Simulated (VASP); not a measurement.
# CoSi (R3) in VASP: single point with PBEsol

Aim: the single point of CoSi with PBEsol.

Program: VASP 6.6.1. These are calculated values, not measurements. Logs are shortened: lines on timing, memory, paths and dates and some standing lists are left out, and cuts for length are marked.

## Step 1: The cell of the first run

Symmetry: R3, No. 146, trigonal system. Conventional cell: a = 6.202 Å, b = 6.202 Å, c = 7.596 Å, α = 90.00°, β = 90.00°, γ = 120.00°. Within 3.1 Å of Co (site symmetry 3) lie 7 Si at 2.33 to 2.36 Å and 6 Co at 2.63 to 2.81 Å. Within 3.0 Å of Co (site symmetry 1) lie 7 Si at 2.27 to 2.43 Å and 6 Co at 2.63 to 2.81 Å. Within 3.1 Å of Si (site symmetry 3) lie 7 Co at 2.34 to 2.43 Å and 6 Si at 2.66 to 2.73 Å. Within 3.0 Å of Si (site symmetry 1) lie 7 Co at 2.27 to 2.43 Å and 6 Si at 2.66 to 2.75 Å.

## Step 2: Single point, PBEsol (atoms displaced along a vibrational mode)

The input, INCAR:

```
PREC = Accurate ; ENCUT = 520
EDIFF = 1E-7 ; ISMEAR = 0
SIGMA = 0.15 ; LREAL = False
LASPH = True ; NELM = 60
ALGO = Normal ; ISIF = 2
LWAVE = False ; LCHARG = True
GGA = PS ; LELF = True
LVHAR = True ; NBANDS = 36
```

The input, KPOINTS:

```
Automatic mesh
0
Gamma
  10 10 10
```

The input, POSCAR:

```
CoSi
1.0
    4.3858255181      0.0000000000      0.0000000000
    0.0000000000      4.3858255181      0.0000000000
    0.0000000000      0.0000000000      4.3858255181
Co Si
4 4
Direct
    0.1588086809      0.1588086809      0.1588086809
    0.3592163078      0.8501867644      0.6331730969
    0.6331730969      0.3592163078      0.8501867644
    0.8501867644      0.6331730969      0.3592163078
    0.8476812395      0.8476812395      0.8476812395
    0.6592428449      0.1526464796      0.3375234850
    0.3375234850      0.6592428449      0.1526464796
    0.1526464796      0.3375234850      0.6592428449
```

Potentials or basis: VASP PAW PBE potentials, release 64 (Co, Si).

Launch:

```
cat potpaw_PBE.64/Co/POTCAR potpaw_PBE.64/Si/POTCAR > POTCAR
mpirun -np 1 vasp_std > vasp.out
```

OUTCAR:

```text
PREC = Accurate
   ENCUT = 520
   EDIFF = 1E-7
   ISMEAR = 0
   LREAL = False
   LASPH = True
   NELM = 60
   ISIF = 2
   GGA = PS

 ion  position               nearest neighbor table
   1  0.159  0.159  0.159-   6 2.33   7 2.33   8 2.33   6 2.33   7 2.33   8 2.33   5 2.36   3 2.63
                             4 2.63   2 2.63   2 2.81   4 2.81   3 2.81
   2  0.359  0.850  0.633-   7 2.27   6 2.27   8 2.32   5 2.34   8 2.43   7 2.43   5 2.43   1 2.63
                             3 2.64   4 2.64   4 2.71   3 2.71   1 2.81
   3  0.633  0.359  0.850-   8 2.27   7 2.27   6 2.32   5 2.34   6 2.43   8 2.43   5 2.43   1 2.63
                             2 2.64   4 2.64   2 2.71   4 2.71   1 2.81
   4  0.850  0.633  0.359-   6 2.27   8 2.27   7 2.32   5 2.34   7 2.43   6 2.43   5 2.43   1 2.63
                             2 2.64   3 2.64   2 2.71   3 2.71   1 2.81
   5  0.848  0.848  0.848-   2 2.34   3 2.34   4 2.34   1 2.36   3 2.43   4 2.43   2 2.43   6 2.66
                             7 2.66   8 2.66   6 2.73   8 2.73   7 2.73
   6  0.659  0.153  0.338-   4 2.27   2 2.27   3 2.32   1 2.33   1 2.33   3 2.43   4 2.43   5 2.66
                             7 2.71   8 2.71   5 2.73   7 2.75   8 2.75
   7  0.338  0.659  0.153-   2 2.27   3 2.27   4 2.32   1 2.33   1 2.33   4 2.43   2 2.43   5 2.66
                             6 2.71   8 2.71   5 2.73   8 2.75   6 2.75
   8  0.153  0.338  0.659-   3 2.27   4 2.27   2 2.32   1 2.33   1 2.33   2 2.43   3 2.43   5 2.66
                             6 2.71   7 2.71   5 2.73   7 2.75   6 2.75

  LATTYP: Found a simple cubic cell.
 ALAT       =     4.3858255181

  Lattice vectors:

 A1 = (   4.3858255181,   0.0000000000,   0.0000000000)
 A2 = (   0.0000000000,   4.3858255181,   0.0000000000)
 A3 = (   0.0000000000,   0.0000000000,   4.3858255181)

Analysis of symmetry for initial positions (statically):
=====================================================================
 Subroutine PRICEL returns:
 Original cell was already a primitive cell.

 Routine SETGRP: Setting up the symmetry group for a
 simple cubic supercell.

 Subroutine GETGRP returns: Found  3 space group operations
 (whereof  3 operations were pure point group operations)
 out of a pool of 48 trial point group operations.

The static configuration has the point symmetry C_3 .

Analysis of symmetry for dynamics (positions and initial velocities):
=====================================================================
 Subroutine PRICEL returns:
 Original cell was already a primitive cell.

 Routine SETGRP: Setting up the symmetry group for a
 simple cubic supercell.

 Subroutine GETGRP returns: Found  3 space group operations
 (whereof  3 operations were pure point group operations)
 out of a pool of 48 trial point group operations.

The dynamic configuration has the point symmetry C_3 .

 Subroutine INISYM returns: Found  3 space group operations
 (whereof  3 operations are pure point group operations),
 and found     1 'primitive' translations

----------------------------------------------------------------------------------------

                                     Primitive cell

  volume of cell :      84.3634

  direct lattice vectors                    reciprocal lattice vectors
     4.385825518  0.000000000  0.000000000     0.228007246  0.000000000  0.000000000
     0.000000000  4.385825518  0.000000000     0.000000000  0.228007246  0.000000000
     0.000000000  0.000000000  4.385825518     0.000000000  0.000000000  0.228007246

  length of vectors
     4.385825518  4.385825518  4.385825518     0.228007246  0.228007246  0.228007246

  position of ions in fractional coordinates (direct lattice)
     0.158808681  0.158808681  0.158808681
     0.359216308  0.850186764  0.633173097
     0.633173097  0.359216308  0.850186764
     0.850186764  0.633173097  0.359216308
     0.847681239  0.847681239  0.847681239
     0.659242845  0.152646480  0.337523485
     0.337523485  0.659242845  0.152646480
     0.152646480  0.337523485  0.659242845

  ion indices of the primitive-cell ions
   primitive index   ion index
                 1           1
                 2           2
                 3           3
                 4           4
                 5           5
                 6           6
                 7           7
                 8           8

----------------------------------------------------------------------------------------

 KPOINTS: Automatic mesh

Automatic generation of k-mesh.
 Grid dimensions read from file:
 generate k-points for:   10   10   10

 Generating k-lattice:

  Cartesian coordinates                     Fractional coordinates (reciprocal lattice)
     0.022800725  0.000000000  0.000000000     0.100000000  0.000000000  0.000000000
     0.000000000  0.022800725  0.000000000     0.000000000  0.100000000  0.000000000
     0.000000000  0.000000000  0.022800725     0.000000000  0.000000000  0.100000000

  Length of vectors
     0.022800725  0.022800725  0.022800725

  Shift w.r.t. Gamma in fractional coordinates (k-lattice)
     0.000000000  0.000000000  0.000000000

 Subroutine IBZKPT returns following result:
 ===========================================

 Found    172 irreducible k-points:

 Following reciprocal coordinates:
            Coordinates               Weight
  0.000000  0.000000  0.000000      1.000000
  0.100000  0.000000  0.000000      6.000000
  0.200000  0.000000  0.000000      6.000000
  0.300000  0.000000  0.000000      6.000000
  0.400000  0.000000  0.000000      6.000000
  0.500000  0.000000  0.000000      3.000000
[... 16 lines left out ...]
  0.200000  0.200000  0.000000      6.000000
 -0.200000  0.200000  0.000000      6.000000
 [... further k-points ...]
   k-points           NKPTS =    172   k-points in BZ     NKDIM =    172   number of bands    NBANDS=     36
   number of dos      NEDOS =    301   number of ions     NIONS =      8
   total plane-waves  NPLWV =  46656
   dimension x,y,z NGX =    36 NGY =   36 NGZ =   36
   dimension x,y,z NGXF=    72 NGYF=   72 NGZF=   72
   ions per type =               4   4
   NGX,Y,Z   is equivalent  to a cutoff of  13.65, 13.65, 13.65 a.u.
   NGXF,Y,Z  is equivalent  to a cutoff of  27.29, 27.29, 27.29 a.u.
 SYSTEM =  unknown system
   PREC   = accura    normal or accurate (medium, high low for compatibility)
   ISTART =      0    job   : 0-new  1-cont  2-samecut
   ICHARG =      2    charge: 1-file 2-atom 10-const
   ISPIN  =      1    spin polarized calculation?
   LNONCOLLINEAR =      F non collinear calculations
   LSORBIT =      F    spin-orbit coupling
   LASPH  =      T    aspherical Exc in radial PAW
   ENCUT  =  520.0 eV  38.22 Ry    6.18 a.u.   8.15  8.15  8.15*2*pi/ulx,y,z
   NELM   =     60;   NELMIN=  2; NELMDL= -5     # of ELM steps
   EDIFF  = 0.1E-06   stopping-criterion for ELM
   LREAL  =      F    real-space projection
   EDIFFG = 0.1E-05   stopping-criterion for IOM
   NSW    =      0    number of steps for IOM
   IBRION =     -1    ionic relax: 0-MD 1-quasi-New 2-CG
   NFREE  =      0    steps in history (QN), initial steepest desc. (CG)
   ISIF   =      2    stress and relaxation
   ISYM   =      2    0-nonsym 1-usesym 2-fastsym
   POTIM  = 0.5000    time-step for ionic-motion
   TEBEG  =    0.0;   TEEND  =   0.0 temperature during run
   PSTRESS=    0.0 pullay stress
   NELECT =      52.0000    total number of electrons
   NUPDOWN=      -1.0000    fix difference up-down
   EMIN   =  10.00;   EMAX   =-10.00  energy-range for DOS
   EFERMI =   0.00;   METHOD = LEGACY
   ISMEAR =     0;   SIGMA  =   0.15  broadening in eV -4-tet -1-fermi 0-gaus
   EFERMI_NEDOS =   21; number of points for ismear=-14 and -15
   IALGO  =     38    algorithm
   IMIX   =      4    mixing-type and parameters
     AMIX     =   0.40;   BMIX     =  1.00
     AMIX_MAG =   1.60;   BMIX_MAG =  1.00
  volume/ion in A,a.u.               =      10.55        71.16
  Fermi-wavevector in a.u.,A,eV,Ry     =   1.393236  2.632834 26.410347  1.941106
  Thomas-Fermi vector in A             =   2.516901
   LORBIT       =      0    0 simple, 1 ext, 2 COOP (PROOUT), +10 PAW based schemes
   GGA     = PS    functional components
   LHFCALC =     F    Hartree Fock is set to
   AEXX    =    0.0000 exact exchange contribution
   IVDW    =     0    specifies the selected vdW correction
   LEPSILON=     F    determine dielectric tensor
   LRPA    =     F    only Hartree local field effects (RPA)
 non-spin polarized calculation
 Gauss-broadening in eV      SIGMA  =   0.15
  energy-cutoff  :      520.00
  volume of cell :       84.36
 maximum number of plane-waves:      2301
 NGX is ok and might be reduce to    36
   NGX = 17   NGY = 17   NGZ = 17

 number of electron      51.9999996 magnetization

 Free energy of the ion-electron system (eV)
  ---------------------------------------------------
  ext. energy  EPLUGINS =         0.00000000
  ---------------------------------------------------
  free energy    TOTEN  =       -59.66985489 eV

  energy without entropy =      -59.65384989  energy(sigma->0) =      -59.66185239

 E-fermi :  12.5066     XC(G=0): -13.1276

 val. band max:       12.4872458404   @ k =   0.5000   0.5000   0.4000
 cond. band min:      12.5436761132   @ k =  -0.4000   0.4000   0.4000
 fundamental gap:      0.0564302728
 Fermi energy:        12.5066435440

 k-point     1 :       0.0000    0.0000    0.0000
  band No.  band energies     occupation
      1      -1.4564      2.00000
      2       4.1106      2.00000
      3       4.1106      2.00000
      4       4.2491      2.00000
      5       6.8319      2.00000
      6       6.8319      2.00000
[... 28 lines left out ...]
     35      16.1947      0.00000
     36      17.4325      0.00000

 k-point     2 :       0.1000    0.0000    0.0000
  band No.  band energies     occupation
      1      -1.3800      2.00000
      2       3.5290      2.00000
      3       4.2023      2.00000
      4       4.6371      2.00000
      5       6.4604      2.00000
      6       6.8807      2.00000
[... 28 lines left out ...]
     35      16.4829      0.00000
     36      17.7197      0.00000

 k-point     3 :       0.2000    0.0000    0.0000
  band No.  band energies     occupation
      1      -1.1523      2.00000
      2       2.7640      2.00000
      3       4.3436      2.00000
      4       5.0240      2.00000
      5       6.2478      2.00000
      6       6.9981      2.00000
[... 28 lines left out ...]
     35      17.1245      0.00000
     36      17.8580      0.00000

 k-point     4 :       0.3000    0.0000    0.0000
  band No.  band energies     occupation
      1      -0.7779      2.00000
      2       1.9332      2.00000
      3       4.5694      2.00000
      4       5.3553      2.00000
      5       6.1411      2.00000
      6       7.0865      2.00000
[... 28 lines left out ...]
     35      17.3762      0.00000
     36      18.2559      0.00000

 k-point     5 :       0.4000    0.0000    0.0000
  band No.  band energies     occupation
      1      -0.2654      2.00000
      2       1.1194      2.00000
      3       4.8614      2.00000
      4       5.4512      2.00000
      5       6.2144      2.00000
      6       6.9322      2.00000
[... 655 lines left out ...]
 k-point    22 :      -0.1000    0.5000    0.0000
  band No.  band energies     occupation
      1       0.3973      2.00000
      2       0.4899      2.00000
      3       4.9167      2.00000
      4       5.0530      2.00000
      5       6.4670      2.00000
      6       6.5185      2.00000
[... 28 lines left out ...]
     35      17.7774      0.00000
     36      17.9973      0.00000

 k-point    23 :       0.2000    0.2000    0.0000
  band No.  band energies     occupation
      1      -0.8515      2.00000
      2       2.6451      2.00000
      3       3.6466      2.00000
      4       5.3312      2.00000
      5       6.2213      2.00000
      6       6.7249      2.00000
[... 28 lines left out ...]
     35      17.3277      0.00000
     36      17.4833      0.00000

 k-point    24 :      -0.2000    0.2000    0.0000
  band No.  band energies     occupation
      1      -0.8526      2.00000
      2       2.6855      2.00000
      3       3.5687      2.00000
      4       5.3839      2.00000
      5       6.2134      2.00000
      6       6.7380      2.00000
[... 28 lines left out ...]
     35      17.4054      0.00000
     36      17.5835      0.00000

 [... further k-points ...]

------------------------ aborting loop because EDIFF is reached ----------------------------------------

  FORCE on cell =-STRESS in cart. coord.  units (eV):
  Direction    XX          YY          ZZ          XY          YZ          ZX
  --------------------------------------------------------------------------------------
  -------------------------------------------------------------------------------------
  Total        0.5257226      0.5257226      0.5257226      0.2287145      0.2287145      0.2287145
  in kB        9.9841978      9.9841978      9.9841978      4.3436042      4.3436042      4.3436042
  external PRESSURE =       9.9841978 kB  Pullay stress =       0.0000000 kB

 VOLUME and BASIS-vectors are now :
 -----------------------------------------------------------------------------
  energy-cutoff  :      520.00
  volume of cell :       84.36
      direct lattice vectors                 reciprocal lattice vectors
     4.385825518  0.000000000  0.000000000     0.228007246  0.000000000  0.000000000
     0.000000000  4.385825518  0.000000000     0.000000000  0.228007246  0.000000000
     0.000000000  0.000000000  4.385825518     0.000000000  0.000000000  0.228007246

 POSITION                                       TOTAL-FORCE (eV/Angst)
 -----------------------------------------------------------------------------------
      0.69651      0.69651      0.69651        -0.782999     -0.782999     -0.782999
      1.57546      3.72877      2.77699        -0.288160      0.235145      0.753117
      2.77699      1.57546      3.72877         0.753117     -0.288160      0.235145
      3.72877      2.77699      1.57546         0.235145      0.753117     -0.288160
      3.71778      3.71778      3.71778        -0.159127     -0.159127     -0.159127
      2.89132      0.66948      1.48032        -0.016848      0.086007      0.172866
      1.48032      2.89132      0.66948         0.172866     -0.016848      0.086007
      0.66948      1.48032      2.89132         0.086007      0.172866     -0.016848
 -----------------------------------------------------------------------------------
    total drift:                                0.000060      0.000060      0.000060

  FREE ENERGIE OF THE ION-ELECTRON SYSTEM (eV)
  ---------------------------------------------------
  free  energy   TOTEN  =       -59.6698548926 eV

  energy  without entropy=      -59.6538498858  energy(sigma->0) =      -59.66185239
```

Wall time 6.7 min (1 thread of Intel Xeon Platinum 8488C (Sapphire Rapids), shared host); peak memory 0.49 GiB.

What came out:

| Property | Result |
| --- | --- |
| Free energy | -59.6699 eV |
| Pressure | 1.0 GPa |
| Largest force | 1.356 eV/Å |
| Band gap on the k mesh | zero (bands 26 and 27 overlap by 0.33 eV) |

Forces on the atoms (eV/Å):
```
Co  -0.783 -0.783 -0.783
Co  -0.288  0.235  0.753
Co   0.753 -0.288  0.235
Co   0.235  0.753 -0.288
Si  -0.159 -0.159 -0.159
Si  -0.017  0.086  0.173
Si   0.173 -0.017  0.086
Si   0.086  0.173 -0.017
```

Caveat: the cell differs from its parent crystal (atoms displaced along a vibrational mode); the PAW data sets were made with another functional, which shifts forces and pressure a little; the run has no spin polarisation. Spin polarisation is off, so any magnetic state and its effect on volume and gap are missing.
